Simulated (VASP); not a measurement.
# CdS (Cm) in VASP: single point with revPBE

Aim: the single point of CdS with revPBE.

Everything below comes from runs of VASP 6.6.1. Logs are shortened: lines on timing, memory, paths and dates and some standing lists are left out, and cuts for length are marked.

## (1) The cell of the first run

Symmetry: Cm, No. 8, monoclinic system. Conventional cell: a = 7.270 Å, b = 4.197 Å, c = 13.987 Å, α = 90.00°, β = 102.51°, γ = 90.00°. Cd (site symmetry m) has 5 S at 2.57 to 3.37 Å within 3.4 Å. Within 3.4 Å of Cd (site symmetry m) lie 4 S at 2.57 Å. Cd (site symmetry m) has 4 S at 2.57 Å within 3.4 Å. Cd (site symmetry m) has 4 S at 2.57 Å within 3.4 Å. S (site symmetry m) has 5 Cd at 2.57 to 3.37 Å and 1 S at 3.47 Å within 3.5 Å. Within 3.4 Å of S (site symmetry m) lie 4 Cd at 2.57 Å. S (site symmetry m) has 4 Cd at 2.57 Å within 3.4 Å. S (site symmetry m) has 4 Cd at 2.57 Å and 1 S at 3.47 Å within 3.5 Å.

## (2) Single point, revPBE

Input file INCAR:

```
SYSTEM = CdS
PREC = Accurate
ENCUT = 500
EDIFF = 1E-6
ISMEAR = 0
SIGMA = 0.05
LREAL = .False.
LASPH = .True.
NELM = 120
ALGO = Normal
ISIF = 2
LWAVE = .False.
LCHARG = .True.
GGA = RE
LELF = .True.
LVHAR = .True.
NBANDS = 46
GGA_COMPAT = .False.
```

Input file KPOINTS:

```
regular mesh
0
Gamma
  7 7 2
  0 0 0
```

Input file POSCAR:

```
CdS
1.0
   -2.0985806452     -3.6348483013      0.0000000000
    2.0985806452     -3.6348483013      0.0000000000
    0.0000000000     -4.2406563515     13.6554617430
Cd S
4 4
Direct
    0.1382668518      0.1382668518      0.9058282541
    0.4299335184      0.4299335184      0.4058282541
    0.2424335184      0.2424335184      0.1558282541
   -0.0492331482     -0.0492331482      0.6558282541
    0.6117331482      0.6117331482      0.0941717459
    0.3200664816      0.3200664816      0.5941717459
    0.1325664816      0.1325664816      0.3441717459
   -0.1591001851     -0.1591001851      0.8441717459
```

Potentials or basis: VASP PAW PBE potentials, release 64 (Cd, S).

Command:

```console
cat potpaw_PBE.64/Cd/POTCAR potpaw_PBE.64/S/POTCAR > POTCAR
mpirun -np 1 vasp_std > vasp.out
```

OUTCAR:

```text
SYSTEM = CdS
   PREC = Accurate
   ENCUT = 500
   EDIFF = 1E-6
   ISMEAR = 0
   LREAL = .False.
   LASPH = .True.
   NELM = 120
   ISIF = 2
   GGA = RE

 ion  position               nearest neighbor table
   1  0.138  0.138  0.906-   8 2.57   8 2.57   8 2.57
   2  0.430  0.430  0.406-   7 2.57   7 2.57   7 2.57   6 2.57
   3  0.242  0.242  0.156-   5 2.57   5 2.57   5 2.57   7 2.57
   4  0.951  0.951  0.656-   6 2.57   6 2.57   6 2.57   8 2.57
   5  0.612  0.612  0.094-   3 2.57   3 2.57   3 2.57
   6  0.320  0.320  0.594-   4 2.57   4 2.57   4 2.57   2 2.57
   7  0.133  0.133  0.344-   2 2.57   2 2.57   2 2.57   3 2.57
   8  0.841  0.841  0.844-   1 2.57   1 2.57   1 2.57   4 2.57

  LATTYP: Found a base centered monoclinic cell.
 ALAT       =     7.2696966026
 B/A-ratio  =     0.5773502692
 C/A-ratio  =     1.9240661530
 COS(beta)  =    -0.2165552707

  Lattice vectors:

 A1 = (  -2.0985806452,  -3.6348483013,   0.0000000000)
 A2 = (   2.0985806452,  -3.6348483013,   0.0000000000)
 A3 = (   0.0000000000,   3.0290402511,  13.6554617430)

Analysis of symmetry for initial positions (statically):
=====================================================================
 Subroutine PRICEL returns:
 Original cell was already a primitive cell.

 Routine SETGRP: Setting up the symmetry group for a
 base centered monoclinic supercell.

 Subroutine GETGRP returns: Found  2 space group operations
 (whereof  2 operations were pure point group operations)
 out of a pool of  4 trial point group operations.

The static configuration has the point symmetry C_1h.

Analysis of symmetry for dynamics (positions and initial velocities):
=====================================================================
 Subroutine PRICEL returns:
 Original cell was already a primitive cell.

 Routine SETGRP: Setting up the symmetry group for a
 base centered monoclinic supercell.

 Subroutine GETGRP returns: Found  2 space group operations
 (whereof  2 operations were pure point group operations)
 out of a pool of  4 trial point group operations.

The dynamic configuration has the point symmetry C_1h.

 Subroutine INISYM returns: Found  2 space group operations
 (whereof  2 operations are pure point group operations),
 and found     1 'primitive' translations

----------------------------------------------------------------------------------------

                                     Primitive cell

  volume of cell :     208.3283

  direct lattice vectors                    reciprocal lattice vectors
    -2.098580645 -3.634848301  0.000000000    -0.238256272 -0.137557322 -0.042717950
     2.098580645 -3.634848301  0.000000000     0.238256272 -0.137557322 -0.042717950
     0.000000000 -4.240656352 13.655461743     0.000000000  0.000000000  0.073230772

  length of vectors
     4.197161290  4.197161290 14.298769237     0.278411370  0.278411370  0.073230772

  position of ions in fractional coordinates (direct lattice)
     0.138266852  0.138266852  0.905828254
     0.429933518  0.429933518  0.405828254
     0.242433518  0.242433518  0.155828254
     0.950766852  0.950766852  0.655828254
     0.611733148  0.611733148  0.094171746
     0.320066482  0.320066482  0.594171746
     0.132566482  0.132566482  0.344171746
     0.840899815  0.840899815  0.844171746

  ion indices of the primitive-cell ions
   primitive index   ion index
                 1           1
                 2           2
                 3           3
                 4           4
                 5           5
                 6           6
                 7           7
                 8           8

----------------------------------------------------------------------------------------

 KPOINTS: regular mesh

Automatic generation of k-mesh.
 Grid dimensions read from file:
 generate k-points for:    7    7    2

 Generating k-lattice:

  Cartesian coordinates                     Fractional coordinates (reciprocal lattice)
    -0.034036610 -0.019651046 -0.006102564     0.142857143  0.000000000  0.000000000
     0.034036610 -0.019651046 -0.006102564     0.000000000  0.142857143  0.000000000
     0.000000000  0.000000000  0.036615386     0.000000000  0.000000000  0.500000000

  Length of vectors
     0.039773053  0.039773053  0.036615386

  Shift w.r.t. Gamma in fractional coordinates (k-lattice)
     0.000000000  0.000000000  0.000000000

 Subroutine IBZKPT returns following result:
 ===========================================

 Found     32 irreducible k-points:

 Following reciprocal coordinates:
            Coordinates               Weight
  0.000000  0.000000  0.000000      1.000000
  0.142857  0.000000  0.000000      4.000000
  0.285714  0.000000  0.000000      4.000000
  0.428571 -0.000000  0.000000      4.000000
  0.142857  0.142857  0.000000      2.000000
  0.285714  0.142857  0.000000      4.000000
[... 16 lines left out ...]
  0.428571  0.142857  0.500000      4.000000
 -0.428571  0.142857  0.500000      4.000000
 [... further k-points ...]
   k-points           NKPTS =     32   k-points in BZ     NKDIM =     32   number of bands    NBANDS=     46
   number of dos      NEDOS =    301   number of ions     NIONS =      8
   total plane-waves  NPLWV = 110592
   dimension x,y,z NGX =    32 NGY =   32 NGZ =  108
   dimension x,y,z NGXF=    64 NGYF=   64 NGZF=  216
   ions per type =               4   4
   NGX,Y,Z   is equivalent  to a cutoff of  12.67, 12.67, 12.56 a.u.
   NGXF,Y,Z  is equivalent  to a cutoff of  25.35, 25.35, 25.11 a.u.
 SYSTEM =  CdS
   PREC   = accura    normal or accurate (medium, high low for compatibility)
   ISTART =      0    job   : 0-new  1-cont  2-samecut
   ICHARG =      2    charge: 1-file 2-atom 10-const
   ISPIN  =      1    spin polarized calculation?
   LNONCOLLINEAR =      F non collinear calculations
   LSORBIT =      F    spin-orbit coupling
   LASPH  =      T    aspherical Exc in radial PAW
   ENCUT  =  500.0 eV  36.75 Ry    6.06 a.u.   7.65  7.65 26.07*2*pi/ulx,y,z
   NELM   =    120;   NELMIN=  2; NELMDL= -5     # of ELM steps
   EDIFF  = 0.1E-05   stopping-criterion for ELM
   LREAL  =      F    real-space projection
   EDIFFG = 0.1E-04   stopping-criterion for IOM
   NSW    =      0    number of steps for IOM
   IBRION =     -1    ionic relax: 0-MD 1-quasi-New 2-CG
   NFREE  =      0    steps in history (QN), initial steepest desc. (CG)
   ISIF   =      2    stress and relaxation
   ISYM   =      2    0-nonsym 1-usesym 2-fastsym
   POTIM  = 0.5000    time-step for ionic-motion
   TEBEG  =    0.0;   TEEND  =   0.0 temperature during run
   PSTRESS=    0.0 pullay stress
   NELECT =      72.0000    total number of electrons
   NUPDOWN=      -1.0000    fix difference up-down
   EMIN   =  10.00;   EMAX   =-10.00  energy-range for DOS
   EFERMI =   0.00;   METHOD = LEGACY
   ISMEAR =     0;   SIGMA  =   0.05  broadening in eV -4-tet -1-fermi 0-gaus
   EFERMI_NEDOS =   21; number of points for ismear=-14 and -15
   IALGO  =     38    algorithm
   IMIX   =      4    mixing-type and parameters
     AMIX     =   0.40;   BMIX     =  1.00
     AMIX_MAG =   1.60;   BMIX_MAG =  1.00
  volume/ion in A,a.u.               =      26.04       175.73
  Fermi-wavevector in a.u.,A,eV,Ry     =   1.148866  2.171043 17.958250  1.319894
  Thomas-Fermi vector in A             =   2.285539
   LORBIT       =      0    0 simple, 1 ext, 2 COOP (PROOUT), +10 PAW based schemes
   GGA     = RE    functional components
   LHFCALC =     F    Hartree Fock is set to
   AEXX    =    0.0000 exact exchange contribution
   IVDW    =     0    specifies the selected vdW correction
   LEPSILON=     F    determine dielectric tensor
   LRPA    =     F    only Hartree local field effects (RPA)
 non-spin polarized calculation
 Gauss-broadening in eV      SIGMA  =   0.05
  energy-cutoff  :      500.00
  volume of cell :      208.33
 maximum number of plane-waves:      5337
   NGX = 15   NGY = 15   NGZ = 53

 number of electron      72.0000006 magnetization

 Free energy of the ion-electron system (eV)
  ---------------------------------------------------
  ext. energy  EPLUGINS =         0.00000000
  ---------------------------------------------------
  free energy    TOTEN  =       -21.68237388 eV

  energy without entropy =      -21.68237388  energy(sigma->0) =      -21.68237388

 E-fermi :   1.4911     XC(G=0):  -8.7746

 val. band max:        1.2547388879   @ k =   0.0000   0.0000   0.0000
 cond. band min:       1.8897829112   @ k =   0.0000   0.0000   0.0000
 fundamental gap:      0.6350440234
 Fermi energy:         1.4910602585

 k-point     1 :       0.0000    0.0000    0.0000
  band No.  band energies     occupation
      1     -11.3423      2.00000
      2     -10.9261      2.00000
      3     -10.6430      2.00000
      4     -10.2485      2.00000
      5      -7.0555      2.00000
      6      -7.0542      2.00000
[... 38 lines left out ...]
     45       7.7133      0.00000
     46       7.7412      0.00000

 k-point     2 :       0.1429    0.0000    0.0000
  band No.  band energies     occupation
      1     -11.2911      2.00000
      2     -10.8793      2.00000
      3     -10.5971      2.00000
      4     -10.2048      2.00000
      5      -7.0262      2.00000
      6      -7.0142      2.00000
[... 38 lines left out ...]
     45       7.6085      0.00000
     46       7.9028      0.00000

 k-point     3 :       0.2857    0.0000    0.0000
  band No.  band energies     occupation
      1     -11.1764      2.00000
      2     -10.7732      2.00000
      3     -10.4956      2.00000
      4     -10.1052      2.00000
      5      -6.9660      2.00000
      6      -6.9229      2.00000
[... 38 lines left out ...]
     45       8.0002      0.00000
     46       8.2153      0.00000

 k-point     4 :       0.4286   -0.0000    0.0000
  band No.  band energies     occupation
      1     -11.0855      2.00000
      2     -10.6878      2.00000
      3     -10.4156      2.00000
      4     -10.0242      2.00000
      5      -6.9284      2.00000
      6      -6.8894      2.00000
[... 920 lines left out ...]
     45       7.3786      0.00000
     46       7.9858      0.00000

 k-point    23 :       0.4286    0.1429    0.5000
  band No.  band energies     occupation
      1     -11.1067      2.00000
      2     -10.7070      2.00000
      3     -10.4340      2.00000
      4     -10.0436      2.00000
      5      -6.9465      2.00000
      6      -6.8603      2.00000
[... 38 lines left out ...]
     45       7.6188      0.00000
     46       7.9551      0.00000

 k-point    24 :      -0.4286    0.1429    0.5000
  band No.  band energies     occupation
      1     -11.0617      2.00000
      2     -10.6648      2.00000
      3     -10.3944      2.00000
      4     -10.0027      2.00000
      5      -6.9302      2.00000
      6      -6.8583      2.00000
[... 38 lines left out ...]
     45       7.6692      0.00000
     46       8.0909      0.00000

 [... further k-points ...]
[... 5 lines left out ...]
  --------------------------------------------------------------------------------------
  -------------------------------------------------------------------------------------
  Total        0.5211088      1.4579194      2.9665617      0.0000000      0.7636259      0.0000000
  in kB        4.0076583     11.2123268     22.8147453      0.0000000      5.8727689      0.0000000
  external PRESSURE =      12.6782435 kB  Pullay stress =       0.0000000 kB

 VOLUME and BASIS-vectors are now :
 -----------------------------------------------------------------------------
  energy-cutoff  :      500.00
  volume of cell :      208.33
      direct lattice vectors                 reciprocal lattice vectors
    -2.098580645 -3.634848301  0.000000000    -0.238256272 -0.137557322 -0.042717950
     2.098580645 -3.634848301  0.000000000     0.238256272 -0.137557322 -0.042717950
     0.000000000 -4.240656352 13.655461743     0.000000000  0.000000000  0.073230772

 POSITION                                       TOTAL-FORCE (eV/Angst)
 -----------------------------------------------------------------------------------
      0.00000     -4.84646     12.36950         0.000000     -0.025331      0.224714
      0.00000     -4.84646      5.54177         0.000000     -0.002348     -0.190235
      0.00000     -2.42323      2.12791         0.000000     -0.125078      0.094992
      0.00000     -9.69293      8.95564         0.000000     -0.020707     -0.189668
      0.00000     -4.84646      1.28596         0.000000      0.321051     -0.318872
      0.00000     -4.84646      8.11369         0.000000     -0.009135      0.161371
      0.00000     -2.42323      4.69982         0.000000      0.018156      0.195179
      0.00000     -9.69293     11.52755         0.000000     -0.156608      0.022518
 -----------------------------------------------------------------------------------
    total drift:                               -0.000000      0.000211     -0.000599

  FREE ENERGIE OF THE ION-ELECTRON SYSTEM (eV)
  ---------------------------------------------------
  free  energy   TOTEN  =       -21.6823738824 eV

  energy  without entropy=      -21.6823738824  energy(sigma->0) =      -21.68237388
```

Run time: 7 min. Hardware: 1 thread of Oxide Virtual Turin-like, shared host; peak memory 0.41 GiB.

Results:

```
Free energy            : -21.6824 eV
Pressure               : 1.3 GPa
Largest force          : 0.452 eV/Å
Band gap on the k mesh : 0.64 eV
```

Forces on the atoms (eV/Å):
```
Cd   0.000 -0.025  0.225
Cd   0.000 -0.002 -0.190
Cd   0.000 -0.125  0.095
Cd   0.000 -0.021 -0.190
S    0.000  0.321 -0.319
S    0.000 -0.009  0.161
S    0.000  0.018  0.195
S    0.000 -0.157  0.023
```

Levels at points of the mesh, in eV from the valence-band top:
```
           k point  band 32  band 33  band 34  band 35  band 36  band 37  band 38  band 39  band 40  band 41
(0.00, 0.00, 0.00)    -0.38    -0.37    -0.10    -0.09     0.00     0.64     2.18     2.65     2.79     5.44
(0.00, 0.00, 0.50)    -0.68    -0.42    -0.38    -0.08    -0.05     1.17     1.94     2.57     2.90     5.71
```

Caveat: semilocal functionals underestimate gaps, and a narrow one can read as zero; the PAW data sets were made with another functional, which shifts forces and pressure a little. Expect the measured gap to be larger: semilocal functionals such as revPBE lack the derivative discontinuity.
